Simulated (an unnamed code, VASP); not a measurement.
# Two plane-wave programs on Al3NiPd2

```
CELL_PARAMETERS angstrom
4.28367 0.00000 0.00000
-2.14184 3.70977 0.00000
0.00000 0.00000 5.22222
ATOMIC_POSITIONS crystal
Al 0.66667 0.33333 0.84288
Al 0.33333 0.66667 0.15712
Al 0.00000 0.00000 0.50000
Ni 0.00000 0.00000 0.00000
Pd 0.33333 0.66667 0.66814
Pd 0.66667 0.33333 0.33186
```

Alike in both runs: task relaxation of cell and atoms; functional PBE; k mesh 12 × 12 × 8; occupations gaussian, width 0.1 eV; no spin polarisation.

```csv
,VASP,unnamed code
version,VASP 6.6.1,unnamed code
potentials or method,"VASP PAW PBE potentials, release 64 (Al, Ni, Pd), cutoff 600 eV","scalar-relativistic, plane waves, PAW"
valence electrons in the cell,39,63
```

|  | VASP | unnamed code | unnamed code less VASP |
| --- | --- | --- | --- |
| gap on the k mesh at the Fermi level, each at its own relaxed structure (eV) | none | none | - |
| relaxed volume (Å³/atom) | 13.80 | 13.81 | +0.004 |
| relaxed cell length with the largest relative difference (Å) | 5.242 | 5.243 | +0.0011 |

A gap of «none» marks a metal or a gap that the smearing closes. VASP's potentials hold 39 valence electrons a cell and the unnamed code's 63, so a difference there can come from the potentials and not from the codes.

Time and hardware:

- unnamed code: 56 s of wall time on 1 thread of an Intel Xeon 6975P-C (Granite Rapids), started by `dft run input.yaml --threads 1 --pin off --max-ram 2560MiB --backend cpu --events-out ev --progress --plain --runs-dir out`.

Each run was timed once on a shared host, so it is rough. The unnamed code's time covers its whole relaxation, of 5 steps. The unnamed code was a development build. These times show the scale of the cost.
